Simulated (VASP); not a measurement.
Hf7MgO15 (a cell with a defect): single point with PBE

The system is Hf7MgO15 (a cell with a defect).

```xyz
23
Lattice="-3.6048 3.6048 5.2647 3.6048 -3.6048 5.2647 3.6048 3.6048 -5.2647" Properties=species:S:1:pos:R:3 pbc="T T T"
Hf    1.5981    1.9506   -2.6898
Hf    1.4189   -1.6417    2.8391
Hf   -2.1855    2.0460    2.8683
Hf   -0.4072    0.0505   -0.1158
Hf    3.6395    0.1567    0.3197
Hf    0.0018    3.9476    0.2767
Hf   -0.3299    0.1434    5.1257
Mg    1.8343    2.0759    2.7996
O     3.2082    1.7710   -1.1505
O     4.1495   -3.2021    3.3032
O     3.3118    1.8000    4.1245
O     1.5888    3.7012   -1.3587
O     0.9065    0.3475    3.4414
O    -1.1748    2.4091    4.6623
O     1.4977    3.7497    4.0197
O     3.1059   -0.7262    2.1932
O     5.3982    0.4890    1.3924
O     1.7242    4.0413    1.3539
O     2.6389   -0.1698    7.2719
O    -0.1567    2.0185   -0.1247
O     3.3439    2.0420    1.3554
O    -0.0107    5.9122    1.4335
O     1.0763    1.5247    5.8786
```

```json
{"Program": "VASP 6.6.1", "Task": "single point", "Functional": "PBE", "Potentials or basis": "VASP PAW PBE potentials, release 64 (Hf_pv, Mg, O)", "Cutoff": "520 eV", "k mesh": "1 × 1 × 1", "Occupations": "fermi-dirac, width 0.01 eV", "Spin": "no spin polarisation", "Dipole correction": "no", "Further INCAR settings": "ALGO = Normal; EDIFF = 1e-06; NBANDS = 98"}
```

```json
{"Pressure": "-1.9 GPa", "Largest force": "0.166 eV/Å"}
```

Forces in eV/Å, atoms in the order of the input:
```
Hf  -0.021 -0.037 -0.037
Hf  -0.068 -0.004 -0.031
Hf  -0.061  0.031  0.079
Hf  -0.108 -0.035 -0.121
Hf   0.110 -0.014  0.022
Hf   0.058  0.009  0.023
Hf  -0.051  0.021 -0.095
Mg   0.023  0.038 -0.001
O    0.033  0.034 -0.019
O    0.064  0.003  0.051
O    0.118  0.034  0.096
O    0.054  0.018  0.031
O   -0.034 -0.123  0.075
O    0.035  0.021 -0.036
O    0.028  0.093  0.101
O   -0.026 -0.037 -0.063
O   -0.052 -0.019 -0.049
O   -0.047  0.033 -0.057
O   -0.045 -0.005 -0.042
O   -0.053  0.015  0.038
O    0.067 -0.048 -0.033
O    0.027 -0.014 -0.011
O   -0.051 -0.015  0.080
```

Stress tensor (GPa, compression positive):
```
 3.33 -3.38  0.68
-3.38 -7.53  2.19
 0.68  2.19 -1.58
```

Levels at points of the mesh, in eV from the Fermi level:
```csv
k point,band 78,band 79,band 80,band 81,band 82,band 83,band 84,band 85
"(0.00, 0.00, 0.00)",-0.90,-0.73,-0.48,-0.35,2.85,4.01,4.20,4.54
```

Wall time 66 s on 1 thread of Intel Xeon 8481C (shared host), peak memory 0.41 GiB.

Caveat: the k points lie up to 1.06 Å⁻¹ apart, too coarse for converged energies, forces and pressures; spin-orbit coupling is left out, which moves the levels of the heavy elements.
